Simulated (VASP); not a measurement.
Li17Nb16O48 (a cell with a defect): single point with PBE

Li17Nb16O48 (a cell with a defect):

```xyz
81
Lattice="5.1899 2.9964 9.3444 -5.1899 2.9964 9.3444 0.0000 -5.9928 9.3444" Properties=species:S:1:pos:R:3 pbc="T T T"
Li   -0.2002   -0.1139   10.0524
Li    0.0517    0.0524    3.0563
Li    0.0333   -2.9870   14.7309
Li   -0.0293   -2.9852    7.7648
Li   -2.5788    1.5200   14.7648
Li   -2.5731    1.4771    7.7661
Li   -2.6121   -1.5403   19.4350
Li   -2.5712   -1.4751   12.3934
Li    2.6031    1.5196   14.8662
Li    2.7061    1.5420    7.4113
Li    2.6236   -1.5026   19.4339
Li    2.5877   -1.4669   12.4092
Li   -0.0261    3.0400   19.4241
Li    0.0275    2.9742   12.4234
Li   -0.0054   -0.0126   24.1038
Li    0.0120   -0.0149   17.0418
Li    2.0443    1.1285    9.5115
Nb    0.0069    0.0022   14.0097
Nb    0.0214    0.0049    7.0014
Nb   -0.0053   -2.9719   18.7110
Nb   -0.0017   -2.9746   11.6484
Nb   -2.5532    1.4074   18.6866
Nb   -2.5998    1.5021   11.6787
Nb   -2.5863   -1.4831   23.3080
Nb   -2.5901   -1.5038   16.3427
Nb    2.5515    1.4787   18.6743
Nb    2.6656    1.5704   11.8661
Nb    2.6244   -1.4436   23.3810
Nb    2.5970   -1.5012   16.3530
Nb    0.0350    2.9781   23.3843
Nb    0.0170    3.0072   16.3409
Nb    0.0005   -0.0003   28.0275
Nb    0.0161    0.0160   21.0323
O    -0.9747   -1.2843    8.4873
O    -0.5751    1.4193    8.5439
O     1.6264   -0.2284    8.4335
O     0.6484   -1.5551    6.1680
O     1.0302    1.3255    6.1215
O    -1.6438    0.2389    6.1730
O    -0.9338   -4.2678   13.1459
O    -0.6292   -1.5361   13.1400
O     1.5908   -3.1535   13.1178
O     0.6516   -4.5224   10.7997
O     0.9839   -1.6468   10.7753
O    -1.6729   -2.7773   10.8084
O    -3.5247    0.2156   13.1606
O    -3.2325    2.9537   13.1379
O    -1.0039    1.3218   13.1427
O    -1.9980   -0.0555   10.8191
O    -1.5736    2.8207   10.8086
O    -4.2546    1.7247   10.8193
O    -3.5339   -2.8036   17.8176
O    -3.2448   -0.0910   17.8159
O    -1.0027   -1.6733   17.8092
O    -1.9268   -3.0494   15.4928
O    -1.5800   -0.1806   15.4847
O    -4.2487   -1.2981   15.4731
O     1.6864    0.2061   13.1944
O     1.9491    2.9711   13.2307
O     4.2105    1.3679   13.2088
O     3.1549    0.0682   10.7673
O     3.6320    2.8448   10.8595
O     1.0014    1.7976   10.8954
O     1.6922   -2.9015   17.8562
O     1.9233   -0.0753   17.8223
O     4.1707   -1.6706   17.8289
O     3.2417   -3.0405   15.4632
O     3.6069   -0.1798   15.5066
O     0.9383   -1.2982   15.5016
O    -0.9284    1.6780   17.8202
O    -0.6977    4.4477   17.8395
O     1.5647    2.8329   17.8188
O     0.6443    1.4578   15.4899
O     1.0112    4.3479   15.5004
O    -1.6407    3.2258   15.4688
O    -0.9212   -1.2804   22.4733
O    -0.6509    1.4813   22.4903
O     1.5862   -0.1486   22.4905
O     0.6448   -1.5008   20.1350
O     0.9892    1.3508   20.1528
O    -1.6733    0.2495   20.1768
```

- Program: VASP 6.6.1
- Task: single point
- Functional: PBE
- Potentials or basis: VASP PAW PBE potentials, release 64 (Li_sv, Nb_sv, O)
- Cutoff: 520 eV
- k mesh: 1 × 1 × 1
- Occupations: fermi-dirac, width 0.01 eV
- Spin: no spin polarisation

The largest force is 0.676 eV/Å.

Forces in eV/Å, atoms in the order of the input:
```
Li   0.187  0.052  0.049
Li  -0.026 -0.028  0.000
Li  -0.008 -0.008  0.010
Li   0.012 -0.005  0.001
Li  -0.008 -0.002 -0.002
Li  -0.003  0.003  0.001
Li  -0.013  0.017  0.001
Li  -0.007 -0.014  0.000
Li  -0.003 -0.005  0.005
Li   0.022  0.031 -0.137
Li  -0.018 -0.011  0.012
Li  -0.008 -0.025  0.000
Li  -0.006 -0.024  0.001
Li  -0.011  0.008 -0.011
Li  -0.005  0.003 -0.003
Li  -0.009  0.013  0.023
Li   0.392  0.455 -0.312
Nb  -0.010 -0.008  0.040
Nb   0.004  0.004  0.040
Nb  -0.041 -0.007  0.038
Nb  -0.019 -0.037  0.051
Nb  -0.039  0.037  0.069
Nb  -0.005 -0.021  0.023
Nb  -0.002 -0.012  0.020
Nb  -0.009  0.010  0.044
Nb   0.033  0.012  0.053
Nb  -0.054 -0.050  0.036
Nb  -0.023 -0.009  0.044
Nb  -0.005  0.008  0.043
Nb  -0.009  0.010  0.028
Nb   0.001 -0.018  0.049
Nb  -0.017 -0.007  0.044
Nb  -0.004 -0.007  0.029
O    0.016  0.005 -0.008
O   -0.047  0.023 -0.053
O   -0.062  0.005  0.017
O   -0.009 -0.005 -0.007
O    0.008 -0.012 -0.012
O   -0.010  0.002 -0.011
O   -0.004 -0.002  0.001
O   -0.002 -0.009  0.003
O   -0.018 -0.005 -0.011
O   -0.032 -0.032  0.001
O    0.023 -0.051  0.013
O   -0.005  0.004 -0.003
O    0.006  0.006 -0.018
O    0.005 -0.009 -0.021
O   -0.006 -0.009 -0.004
O    0.030 -0.003 -0.016
O    0.010 -0.007 -0.007
O    0.011 -0.013 -0.016
O   -0.018  0.009 -0.002
O    0.007  0.009  0.002
O   -0.012  0.008 -0.013
O   -0.029 -0.006 -0.010
O   -0.002 -0.005 -0.005
O   -0.006  0.015  0.002
O   -0.008 -0.007  0.007
O   -0.007 -0.008 -0.014
O   -0.010 -0.020  0.001
O    0.012 -0.016  0.001
O   -0.029 -0.059 -0.009
O   -0.010 -0.047 -0.027
O    0.008 -0.063  0.015
O    0.022 -0.013  0.004
O   -0.017 -0.013  0.003
O   -0.013  0.003 -0.022
O   -0.001 -0.013 -0.006
O   -0.009  0.005  0.010
O   -0.025  0.026 -0.003
O   -0.041 -0.006 -0.003
O   -0.015 -0.011 -0.004
O   -0.019 -0.010  0.006
O    0.001 -0.011  0.006
O   -0.001  0.006 -0.018
O    0.002  0.006 -0.018
O    0.011 -0.011 -0.004
O   -0.014 -0.011 -0.003
O   -0.010 -0.018 -0.009
O    0.024 -0.002 -0.009
O    0.005  0.010 -0.015
```

Levels at points of the mesh, in eV from the Fermi level:
```csv
k point,band 271,band 272,band 273,band 274,band 275,band 276
"(0.00, 0.00, 0.00)",-0.37,-0.28,-0.27,3.23,3.37,3.41
```

Wall time 10 min on 1 thread of Intel(R) Xeon(R) 6975P-C (Granite Rapids), with other jobs on the host, peak memory 1.1 GiB.

Caveat: the k points lie up to 0.73 Å⁻¹ apart; the cell carries a net charge on a neutralising background, which shifts energy and pressure; the cell is charged against a uniform background, so pressure and absolute levels hang on convention.
